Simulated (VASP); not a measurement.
Wanted: the native input for a VASP 6.6.1 run.

```
Task                   : single point
Functional             : PBE
Potentials or basis    : VASP PAW PBE potentials, release 64 (Ra_sv, Se)
Cutoff                 : 500 eV
k mesh                 : 6 × 6 × 6
Occupations            : gaussian, width 0.05 eV
Spin                   : no spin polarisation
Dipole correction      : no
Further INCAR settings : ALGO = Normal; EDIFF = 1e-06; NBANDS = 15
```

The structure of RaSe lies in POSCAR:

```
RaSe
1.0
    0.0000000000      3.7391470489      3.7391470489
    3.7391470489      0.0000000000      3.7391470489
    3.7391470489      3.7391470489      0.0000000000
Ra Se
1 1
Direct
    0.0000000000      0.0000000000      0.0000000000
    0.2500000000      0.2500000000      0.2500000000
```

These files were run (other wordings do the same):

INCAR

```
PREC = Accurate
ENCUT = 500
EDIFF = 1E-6
ISMEAR = 0
SIGMA = 0.05
LREAL = False
LASPH = True
NELM = 120
ALGO = Normal
ISIF = 2
LWAVE = False
LCHARG = False
GGA = PE
NBANDS = 15
GGA_COMPAT = False
```

KPOINTS

```
regular mesh
0
Gamma
  6 6 6
```

Potentials or basis: VASP PAW PBE potentials, release 64 (Ra_sv, Se).

The run is started by

```sh
$ cat potpaw_PBE.64/Ra_sv/POTCAR potpaw_PBE.64/Se/POTCAR > POTCAR
$ mpirun -np 1 vasp_std > vasp.out
```

Results of the run:

```yaml
Pressure: 0.5 GPa
Band_gap_on_the_k_mesh: 2.00 eV (least direct gap 2.65 eV)
```

Caveat: spin-orbit coupling is left out, which moves the levels of the heavy elements.

It took 39 s on 1 thread of Intel(R) Xeon(R) Platinum 8259CL CPU @ 2.50GHz (Skylake/Cascade Lake) (shared host), peak memory 0.26 GiB.
